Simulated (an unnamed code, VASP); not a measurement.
## KMgF3: VASP beside the unnamed code

INCAR

```
ALGO = Normal ; EDIFF = 1E-6
ENCUT = 600 ; GGA = PS
GGA_COMPAT = F ; ISIF = 2
ISMEAR = 0 ; LASPH = T
LCHARG = F ; LREAL = F
LWAVE = F ; NBANDS = 24
NELM = 120 ; PREC = Accurate
SIGMA = 0.05
```

KPOINTS

```
k-points
0
Gamma
  6 6 6
```

File POSCAR:

```
KMgF3
1.0
    4.0009338747      0.2500583672      0.2500583672
    0.2500583672      4.0009338747      0.2500583672
    0.2500583672      0.2500583672      4.0009338747
K Mg F
1 1 3
Direct
    0.5000000000      0.5000000000      0.5000000000
    0.0000000000      0.0000000000      0.0000000000
    0.5000000000      0.0000000000      0.0000000000
    0.0000000000      0.5000000000      0.0000000000
    0.0000000000      0.0000000000      0.5000000000
```

Input for the unnamed code:

```yaml
crystal:
  lattice:
    - [4.0009338747, 0.2500583672, 0.2500583672]
    - [0.2500583672, 4.0009338747, 0.2500583672]
    - [0.2500583672, 0.2500583672, 4.0009338747]
  atoms:
    - { symbol: K, position: [0.5, 0.5, 0.5] }
    - { symbol: Mg, position: [0.0, 0.0, 0.0] }
    - { symbol: F, position: [0.5, 0.0, 0.0] }
    - { symbol: F, position: [0.0, 0.5, 0.0] }
    - { symbol: F, position: [0.0, 0.0, 0.5] }
basis:
  ecutwfc: 420
kpoints:
  mp_grid: { grid: [6, 6, 6] }
hamiltonian:
  xc: pbesol
scf:
  occupations: { method: gaussian, width: 0.05 }
output:
  forces: true
  stress: true
  eigenvalues: true
```

Alike in both runs: task single point; functional PBEsol; k mesh 6 × 6 × 6; occupations gaussian, width 0.05 eV; no spin polarisation.

|  | VASP | unnamed code |
| --- | --- | --- |
| version | VASP 6.6.1 | unnamed code |
| potentials or method | VASP PAW PBE potentials, release 64 (K_sv, Mg, F) | scalar-relativistic, plane waves, PAW |
| plane-wave cutoff (eV) | 600 | 420 |
| valence electrons in the cell | 32 | 40 |

VASP gave:

| Property | Result |
| --- | --- |
| gap on the k mesh at the Fermi level (eV) | 6.62 |
| least direct gap on the mesh (eV) | 6.75 |
| pressure (GPa) | 0.8 |
| traceless stress, the component that is largest in VASP (GPa) | -5.76 |

Q: Which values does the unnamed code return?

A: gap on the k mesh at the Fermi level (eV): 6.65; least direct gap on the mesh (eV): 6.77; pressure (GPa): 1.2; traceless stress, the component that is largest in VASP (GPa): -5.66.

VASP's potentials were made for PBE, not for PBEsol. VASP's potentials hold 32 valence electrons a cell and the unnamed code's 40, so a difference there can come from the potentials and not from the codes.

How long it took:

|  | VASP | unnamed code |
| --- | --- | --- |
| wall time | not given | 2.7 s |
| run on | 1 core | 1 thread |
| processor | Intel Xeon 8259CL | Arm Neoverse V1 |
| launch command | `mpirun -np 1 vasp_std > vasp.out` | `dft run input.yaml --threads 1 --pin off --max-ram 2560MiB --backend cpu --events-out ev --progress --plain --runs-dir out` |

Each run was timed once on a host shared with other jobs, which can slow it. A run may also have computed things that aren't shown. The unnamed code was a development build.
